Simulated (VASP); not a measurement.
The system is ErCl.

```
Er Cl
1.0
     3.45534    0.00000    0.00000
     0.00000    3.45534    0.00000
     0.00000    0.00000    3.45534
Er Cl
1 1
Direct
  0.50000 0.50000 0.50000
  0.00000 0.00000 0.00000
```

The cell was generated, and may not be a known phase.

| Property | Result |
| --- | --- |
| Program | VASP 6.6.1 |
| Task | relaxation of cell and atoms |
| Functional | PBE |
| Potentials or basis | VASP PAW PBE potentials, release 64 (Er, Cl) |
| Cutoff | 690 eV |
| k mesh | 16 × 16 × 16 |
| Occupations | gaussian, width 0.1 eV |
| Spin | no spin polarisation |

At the start: pressure 1.5 GPa; volume 20.63 Å³/atom.

Q: How do energy, volume and symmetry change on relaxing?

A: Over 4 steps the energy falls by 5.2 meV/atom and the volume is 21.77 Å³/atom (+5.5 %); space group Pm-3m (No. 221, to 0.1 Å) before and after.

Step by step:
```
step  energy change (eV)  largest force (eV/Å)  pressure (GPa)  volume (Å³)
   1              0.0000                0.0000            1.52        41.25
   2             -0.0081                0.0000            0.66        42.44
   3             -0.0103                0.0000            0.13        43.31
   4             -0.0104                0.0000            0.00        43.53
```

Final structure:
```
Er Cl
1.0
     3.51774    0.00000    0.00000
     0.00000    3.51774    0.00000
     0.00000    0.00000    3.51774
Er Cl
1 1
Direct
  0.50000 0.50000 0.50000
  0.00000 0.00000 0.00000
```

Caveat: an odd number of electrons without spin polarisation forces a metal; a magnetic or distorted state may lie lower; the run has no spin polarisation; semilocal functionals describe open f shells poorly, which spoils levels, moments and volumes.

Run time: the PBE cell relaxation behind this (2 atoms in its input) took 8.4 min of wall time on 4 MPI ranks of Intel Xeon 6975P-C (Granite Rapids). Launch command: `mpirun -np 4 vasp_std > vasp.out`. The host was shared with other jobs.
